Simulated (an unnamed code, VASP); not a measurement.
**One calculation of Ru, two programs**

File POSCAR:

```
Ru
1.0
    2.6974396414      0.0000000000      0.0000000000
   -1.3487198207      2.3360512546      0.0000000000
    0.0000000000      0.0000000000      4.3698522191
Ru
2
Direct
    0.3133333333      0.6566666667      0.2350000000
    0.6866666667      0.3433333333      0.7650000000
```

Contents of INCAR.step1:

```
  ALGO = Normal
  EDIFF = 1E-4
  ENCUT = 520
  GGA = PE
  ISMEAR = -1
  LASPH = T
  LCHARG = F
  LREAL = F
  LWAVE = T
  NBANDS = 21
  NELM = 80
  PREC = Accurate
  SIGMA = 0.05
```

INCAR.step2

```
  ALGO = Normal
  EDIFF = 1E-8
  ENCUT = 520
  ISIF = 2
  ISMEAR = -1
  ISTART = 1
  LASPH = T
  LCHARG = F
  LEFG = T
  LMIXTAU = T
  LREAL = F
  LWAVE = F
  METAGGA = R2SCAN
  NBANDS = 21
  NELM = 80
  PREC = Accurate
  SIGMA = 0.05
```

Contents of KPOINTS:

```
k-points
0
Gamma
  13 13 7
```

Input for the unnamed code:

```yaml
crystal:
  lattice:
    - [2.6974396414, 0.0, 0.0]
    - [-1.3487198207, 2.3360512546, 0.0]
    - [0.0, 0.0, 4.3698522191]
  atoms:
    - { symbol: Ru, position: [0.3133333333, 0.6566666667, 0.235] }
    - { symbol: Ru, position: [0.6866666667, 0.3433333333, 0.765] }
kpoints:
  mp_grid: { grid: [13, 13, 7] }
scf:
  occupations: { method: fermi_dirac, width: 0.05 }
hamiltonian:
  xc: r2scan
  pseudopotentials: { kind: paw }
output:
  forces: true
  stress: true
  eigenvalues: true
  efg: { contact_densities: true }
  populations: true
```

Change from the starting cell: shortest bond scaled by 0.94, PAW files.

Alike in both runs: task electric field gradients; functional r2SCAN; k mesh 13 × 13 × 7; occupations fermi-dirac, width 0.05 eV; no spin polarisation.

|  | VASP | unnamed code |
| --- | --- | --- |
| version | VASP 6.6.1 | unnamed code |
| potentials or method | VASP PAW PBE potentials, release 64 (Ru_pv) | PAW with the unnamed code's default frozen-core files, scalar-relativistic |
| plane-wave cutoff (eV) | 520 | 500 |
| valence electrons in the cell | 28 | 32 |

The unnamed code gave:

```
pressure (GPa)                                                : -3.3
traceless stress, the component that is largest in VASP (GPa) : -5.82
rms of the force components (eV/Å)                            : 0.768
size of Vzz on the site where it differs most (V/Å²)          : 5.8
```

Q: Which values does VASP return?

A: Pressure (GPa): -1.9; traceless stress, the component that is largest in VASP (GPa): -5.74; rms of the force components (eV/Å): 0.801; size of Vzz on the site where it differs most (V/Å²): 6.9.

VASP's potentials were made for PBE, not for r2SCAN. Atom by atom the forces differ by 0.035 eV/Å (rms over components). With one functional, cell and mesh, what is left measures potentials, basis and numerics. VASP's potentials hold 28 valence electrons a cell and the unnamed code's 32, so a difference there can come from the potentials and not from the codes.

Cost of the runs:

- unnamed code: 20 s of wall time on 1 thread of an Intel Xeon Platinum 8488C (Sapphire Rapids), started by `dft run input.yaml --threads 1 --pin off --max-ram 2048MiB --backend cpu --events-out ev --progress --plain --runs-dir out`.

Each time is that of a single run on a shared host, so it is rough. A time includes anything else that the run computed. The unnamed code was a development build.
